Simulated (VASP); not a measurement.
# LiHS (Ama2) in VASP: relaxation of shape and atoms at fixed volume with r2SCAN

Aim: the relaxation of shape and atoms at fixed volume of LiHS with r2SCAN.

All numbers are computed with VASP 6.6.1; they aren't measurements. Logs are shortened: lines on timing, memory, paths and dates and some standing lists are left out, and cuts for length are marked.

## Step 1: The cell of the first run

It takes space group Ama2 (No. 40, orthorhombic). The conventional cell has a = 6.050 Å, b = 5.544 Å, c = 5.453 Å, α = 90.00°, β = 90.00°, γ = 90.00°. Within 3.2 Å of Li (site symmetry 2) lie 4 S at 2.46 to 2.47 Å and 4 H at 2.84 to 2.87 Å and 2 Li at 3.02 Å. H (site symmetry m) has 1 S at 1.33 Å within 1.8 Å. Within 1.8 Å of S (site symmetry m) lie 1 H at 1.33 Å.

## Step 2: Relaxation of shape and atoms at fixed volume, r2SCAN (15.24 Å³/atom)

POSCAR reads:

```
LiHS
1.0
    6.0496381861      0.0000000000      0.0000000000
    0.0000000000      2.7719409831      2.7263440139
    0.0000000000     -2.7719409831      2.7263440139
Li H S
2 2 2
Direct
    0.5000000000      0.5012848862      0.5012848862
    0.0000000000      0.5012848862      0.5012848862
    0.2500000000      0.1304163818      0.9893201767
    0.7500000000      0.9893201767      0.1304163818
    0.7500000000      0.9990315942      0.4726620748
    0.2500000000      0.4726620748      0.9990315942
```

INCAR.step1 reads:

```
PREC = Accurate
ENCUT = 830
ISMEAR = 0
SIGMA = 0.02
LREAL = False
LASPH = True
NELM = 120
GGA = PE
ALGO = Normal
EDIFF = 1E-5
LWAVE = True
LCHARG = False
GGA_COMPAT = False
IBRION = 2
ISIF = 3
EDIFFG = -0.005
NELMIN = 4
NSW = 100
```

INCAR.step2 reads:

```
PREC = Accurate
ENCUT = 830
EDIFF = 1E-7
ISMEAR = 0
SIGMA = 0.02
LREAL = False
LASPH = True
NELM = 120
ALGO = Normal
ISIF = 4
LWAVE = False
LCHARG = False
METAGGA = R2SCAN
LMIXTAU = True
IBRION = 2
NSW = 50
EDIFFG = -0.01
ISTART = 1
GGA_COMPAT = False
NELMIN = 4
```

KPOINTS reads:

```
regular mesh
0
Gamma
  4 6 6
```

Potentials or basis: VASP PAW PBE potentials, release 64 (Li_sv, H, S).

Launch:

```bash
$ cat potpaw_PBE.64/Li_sv/POTCAR potpaw_PBE.64/H/POTCAR potpaw_PBE.64/S/POTCAR > POTCAR
$ cp INCAR.step1 INCAR
$ mpirun -np 1 vasp_std > vasp.out
$ cp INCAR.step2 INCAR
$ mpirun -np 1 vasp_std > vasp.out
```

OUTCAR:

```text
PREC = Accurate
   ENCUT = 830
   EDIFF = 1E-7
   ISMEAR = 0
   LREAL = False
   LASPH = True
   NELM = 120
   ISIF = 4
   METAGGA = R2SCAN
   IBRION = 2
   NSW = 50
   EDIFFG = -0.01
   ISTART = 1
   NELMIN = 4

 ion  position               nearest neighbor table
   1  0.500  0.501  0.501-   5 2.46   6 2.46   6 2.47   5 2.47
   2  0.000  0.501  0.501-   5 2.46   6 2.46   6 2.47   5 2.47
   3  0.250  0.130  0.989-   6 1.33
   4  0.750  0.989  0.130-   5 1.33
   5  0.750  0.999  0.473-   4 1.33   2 2.46   1 2.46   2 2.47   1 2.47
   6  0.250  0.473  0.999-   3 1.33   2 2.46   1 2.46   2 2.47   1 2.47

  LATTYP: Found a base centered orthorhombic cell.
 ALAT       =     5.4526880278
 B/A-ratio  =     1.0167245839
 C/A-ratio  =     1.1094781428

  Lattice vectors:

 A1 = (   0.0000000000,   2.7719409831,   2.7263440139)
 A2 = (   0.0000000000,  -2.7719409831,   2.7263440139)
 A3 = (   6.0496381861,   0.0000000000,   0.0000000000)

Analysis of symmetry for initial positions (statically):
=====================================================================
 Subroutine PRICEL returns:
 Original cell was already a primitive cell.

 Routine SETGRP: Setting up the symmetry group for a
 base centered orthorhombic supercell.

 Subroutine GETGRP returns: Found  4 space group operations
 (whereof  2 operations were pure point group operations)
 out of a pool of  8 trial point group operations.

The static configuration has the point symmetry C_2 .
 The point group associated with its full space group is C_2v.

Analysis of symmetry for dynamics (positions and initial velocities):
=====================================================================
 Subroutine PRICEL returns:
 Original cell was already a primitive cell.

 Routine SETGRP: Setting up the symmetry group for a
 base centered orthorhombic supercell.

 Subroutine GETGRP returns: Found  4 space group operations
 (whereof  2 operations were pure point group operations)
 out of a pool of  8 trial point group operations.

The dynamic configuration has the point symmetry C_2 .
 The point group associated with its full space group is C_2v.

 Subroutine INISYM returns: Found  4 space group operations
 (whereof  2 operations are pure point group operations),
 and found     1 'primitive' translations

----------------------------------------------------------------------------------------

                                     Primitive cell

  volume of cell :      91.4374

  direct lattice vectors                    reciprocal lattice vectors
     6.049638186  0.000000000  0.000000000     0.165299142  0.000000000  0.000000000
     0.000000000  2.771940983  2.726344014     0.000000000  0.180379021  0.183395785
     0.000000000 -2.771940983  2.726344014     0.000000000 -0.180379021  0.183395785

  length of vectors
     6.049638186  3.888008294  3.888008294     0.165299142  0.257236477  0.257236477

  position of ions in fractional coordinates (direct lattice)
     0.500000000  0.501284886  0.501284886
     0.000000000  0.501284886  0.501284886
     0.250000000  0.130416382  0.989320177
     0.750000000  0.989320177  0.130416382
     0.750000000  0.999031594  0.472662075
     0.250000000  0.472662075  0.999031594

  ion indices of the primitive-cell ions
   primitive index   ion index
                 1           1
                 2           2
                 3           3
                 4           4
                 5           5
                 6           6

----------------------------------------------------------------------------------------

 KPOINTS: regular mesh

Automatic generation of k-mesh.
 Grid dimensions read from file:
 generate k-points for:    4    6    6

 Generating k-lattice:

  Cartesian coordinates                     Fractional coordinates (reciprocal lattice)
     0.041324785  0.000000000  0.000000000     0.250000000  0.000000000  0.000000000
     0.000000000  0.030063170  0.030565964     0.000000000  0.166666667  0.000000000
     0.000000000 -0.030063170  0.030565964     0.000000000  0.000000000  0.166666667

  Length of vectors
     0.041324785  0.042872746  0.042872746

  Shift w.r.t. Gamma in fractional coordinates (k-lattice)
     0.000000000  0.000000000  0.000000000

 Subroutine IBZKPT returns following result:
 ===========================================

 Found     39 irreducible k-points:

 Following reciprocal coordinates:
            Coordinates               Weight
  0.000000  0.000000  0.000000      1.000000
  0.250000  0.000000  0.000000      2.000000
  0.500000  0.000000  0.000000      1.000000
  0.000000  0.166667  0.000000      4.000000
  0.250000  0.166667  0.000000      8.000000
  0.500000  0.166667  0.000000      4.000000
[... 16 lines left out ...]
  0.250000 -0.333333  0.166667      8.000000
  0.500000 -0.333333  0.166667      4.000000
 [... further k-points ...]
   k-points           NKPTS =     39   k-points in BZ     NKDIM =     39   number of bands    NBANDS=     14
   number of dos      NEDOS =    301   number of ions     NIONS =      6
   total plane-waves  NPLWV =  96000
   dimension x,y,z NGX =    60 NGY =   40 NGZ =   40
   dimension x,y,z NGXF=   120 NGYF=   80 NGZF=   80
   ions per type =               2   2   2
   NGX,Y,Z   is equivalent  to a cutoff of  16.49, 17.10, 17.10 a.u.
   NGXF,Y,Z  is equivalent  to a cutoff of  32.98, 34.21, 34.21 a.u.
 SYSTEM =  unknown system
   PREC   = accura    normal or accurate (medium, high low for compatibility)
   ISTART =      1    job   : 0-new  1-cont  2-samecut
   ICHARG =      0    charge: 1-file 2-atom 10-const
   ISPIN  =      1    spin polarized calculation?
   LNONCOLLINEAR =      F non collinear calculations
   LSORBIT =      F    spin-orbit coupling
   LASPH  =      T    aspherical Exc in radial PAW
   ENCUT  =  830.0 eV  61.00 Ry    7.81 a.u.  14.21  9.13  9.13*2*pi/ulx,y,z
   NELM   =    120;   NELMIN=  4; NELMDL=  0     # of ELM steps
   EDIFF  = 0.1E-06   stopping-criterion for ELM
   LREAL  =      F    real-space projection
   EDIFFG = -.1E-01   stopping-criterion for IOM
   NSW    =     50    number of steps for IOM
   IBRION =      2    ionic relax: 0-MD 1-quasi-New 2-CG
   NFREE  =      1    steps in history (QN), initial steepest desc. (CG)
   ISIF   =      4    stress and relaxation
   ISYM   =      2    0-nonsym 1-usesym 2-fastsym
   POTIM  = 0.5000    time-step for ionic-motion
   TEBEG  =    0.0;   TEEND  =   0.0 temperature during run
   PSTRESS=    0.0 pullay stress
   NELECT =      20.0000    total number of electrons
   NUPDOWN=      -1.0000    fix difference up-down
   EMIN   =  10.00;   EMAX   =-10.00  energy-range for DOS
   EFERMI =   0.00;   METHOD = LEGACY
   ISMEAR =     0;   SIGMA  =   0.02  broadening in eV -4-tet -1-fermi 0-gaus
   EFERMI_NEDOS =   21; number of points for ismear=-14 and -15
   IALGO  =     38    algorithm
   IMIX   =      4    mixing-type and parameters
     AMIX     =   0.40;   BMIX     =  1.00
     AMIX_MAG =   1.60;   BMIX_MAG =  1.00
  volume/ion in A,a.u.               =      15.24       102.84
  Fermi-wavevector in a.u.,A,eV,Ry     =   0.986378  1.863985 13.237680  0.972942
  Thomas-Fermi vector in A             =   2.117755
   LORBIT       =      0    0 simple, 1 ext, 2 COOP (PROOUT), +10 PAW based schemes
   METAGGA = R2SCAN    functional components
   LHFCALC =     F    Hartree Fock is set to
   AEXX    =    0.0000 exact exchange contribution
   IVDW    =     0    specifies the selected vdW correction
   LEPSILON=     F    determine dielectric tensor
   LRPA    =     F    only Hartree local field effects (RPA)
 conjugate gradient relaxation of ions
 non-spin polarized calculation
 Gauss-broadening in eV      SIGMA  =   0.02
  energy-cutoff  :      830.00
  volume of cell :       91.44
 maximum number of plane-waves:      4984
 NGX is ok and might be reduce to    60
   NGX = 29   NGY = 19   NGZ = 19

--------------------------------------- Ionic step        1  -------------------------------------------

 number of electron      20.0000001 magnetization

 Free energy of the ion-electron system (eV)
  ---------------------------------------------------
  ext. energy  EPLUGINS =         0.00000000
  ---------------------------------------------------
  free energy    TOTEN  =       -33.00450065 eV

  energy without entropy =      -33.00450065  energy(sigma->0) =      -33.00450065

------------------------ aborting loop because EDIFF is reached ----------------------------------------

  FORCE on cell =-STRESS in cart. coord.  units (eV):
  Direction    XX          YY          ZZ          XY          YZ          ZX
  --------------------------------------------------------------------------------------
  -------------------------------------------------------------------------------------
  Total        0.3418266      0.7330410      0.7979254      0.0000000      0.0000000      0.0000000
  in kB        5.9895261     12.8444299     13.9813406      0.0000000      0.0000000      0.0000000
  external PRESSURE =      10.9384322 kB  Pullay stress =       0.0000000 kB
[... 65 lines left out ...]
  energy  without entropy=      -32.9991566989  energy(sigma->0) =      -32.99915670

--------------------------------------- Ionic step        3  -------------------------------------------

 number of electron      20.0000001 magnetization

 Free energy of the ion-electron system (eV)
  ---------------------------------------------------
  ext. energy  EPLUGINS =         0.00000000
  ---------------------------------------------------
  free energy    TOTEN  =       -33.00786508 eV

  energy without entropy =      -33.00786508  energy(sigma->0) =      -33.00786508

 E-fermi :   0.3980     XC(G=0):  -8.2892

 val. band max:        0.1531757923   @ k =   0.0000   0.0000   0.0000
 cond. band min:       4.1180454171   @ k =   0.0000   0.0000   0.0000
 fundamental gap:      3.9648696248
 Fermi energy:         0.3979660959

 k-point     1 :       0.0000    0.0000    0.0000
  band No.  band energies     occupation
      1     -45.4034      2.00000
      2     -45.3957      2.00000
      3     -12.7031      2.00000
      4     -12.2382      2.00000
      5      -3.1657      2.00000
      6      -3.1317      2.00000
      7      -2.0631      2.00000
      8      -0.5352      2.00000
      9      -0.5060      2.00000
     10       0.1532      2.00000
     11       4.1180      0.00000
     12       4.3447      0.00000
     13       5.8792      0.00000
     14       6.1306      0.00000
[... 375 lines left out ...]
 k-point    24 :       0.5000   -0.3333    0.1667
  band No.  band energies     occupation
      1     -45.3992      2.00000
      2     -45.3991      2.00000
      3     -12.2584      2.00000
      4     -12.1438      2.00000
      5      -4.7281      2.00000
      6      -3.5964      2.00000
      7      -2.0648      2.00000
      8      -1.1205      2.00000
      9      -0.6833      2.00000
     10      -0.5812      2.00000
     11       5.8001      0.00000
     12       7.2620      0.00000
     13       7.3290      0.00000
     14       7.9894      0.00000

 [... further k-points ...]

------------------------ aborting loop because EDIFF is reached ----------------------------------------

  FORCE on cell =-STRESS in cart. coord.  units (eV):
  Direction    XX          YY          ZZ          XY          YZ          ZX
  --------------------------------------------------------------------------------------
  -------------------------------------------------------------------------------------
  Total        0.3553826      0.3559857      0.3858347      0.0000000      0.0000000      0.0000000
  in kB        6.2270552      6.2376230      6.7606401      0.0000000      0.0000000      0.0000000
  external PRESSURE =       6.4084394 kB  Pullay stress =       0.0000000 kB
[... 21 lines left out ...]
  FREE ENERGIE OF THE ION-ELECTRON SYSTEM (eV)
  ---------------------------------------------------
  free  energy   TOTEN  =       -33.0078650811 eV

  energy  without entropy=      -33.0078650811  energy(sigma->0) =      -33.00786508

 reached required accuracy - stopping structural energy minimisation
```

Run time: 52 min. Hardware: 1 thread of Intel Xeon 8259CL, shared host; peak memory 0.39 GiB.

Results:

```
Free energy                  : -33.0079 eV
Energy gained by relaxing    : 0.6 meV/atom
Ionic steps                  : 3
Pressure after relaxing      : 0.6 GPa
Largest force after relaxing : 0.008 eV/Å
Band gap on the k mesh       : 3.96 eV
```

Forces on the atoms (eV/Å):
```
Li   0.000  0.000 -0.006
Li   0.000  0.000 -0.006
H    0.000 -0.004  0.003
H    0.000  0.004  0.003
S    0.000  0.008  0.003
S    0.000 -0.008  0.003
```

Step by step:
| step | energy change (eV) | largest force (eV/Å) | pressure (GPa) | volume (Å³) |
| --- | --- | --- | --- | --- |
| 1 | 0.0000 | 0.2972 | 1.09 | 91.44 |
| 2 | 0.0053 | 0.4590 | -0.06 | 91.44 |
| 3 | -0.0034 | 0.0082 | 0.64 | 91.44 |

Final structure:
```yaml
crystal:
  lattice:
    - [6.04446, 0.00000, 0.00000]
    - [0.00000, 2.77286, 2.72778]
    - [0.00000, -2.77286, 2.72778]
  atoms:
    - { symbol: Li, position: [0.50000, 0.50126, 0.50126] }
    - { symbol: Li, position: [0.00000, 0.50126, 0.50126] }
    - { symbol: H, position: [0.25000, 0.12902, 0.98930] }
    - { symbol: H, position: [0.75000, 0.98930, 0.12902] }
    - { symbol: S, position: [0.75000, 0.99911, 0.47405] }
    - { symbol: S, position: [0.25000, 0.47405, 0.99911] }
```

Caveat: the PAW data sets were made with another functional, which shifts forces and pressure a little.
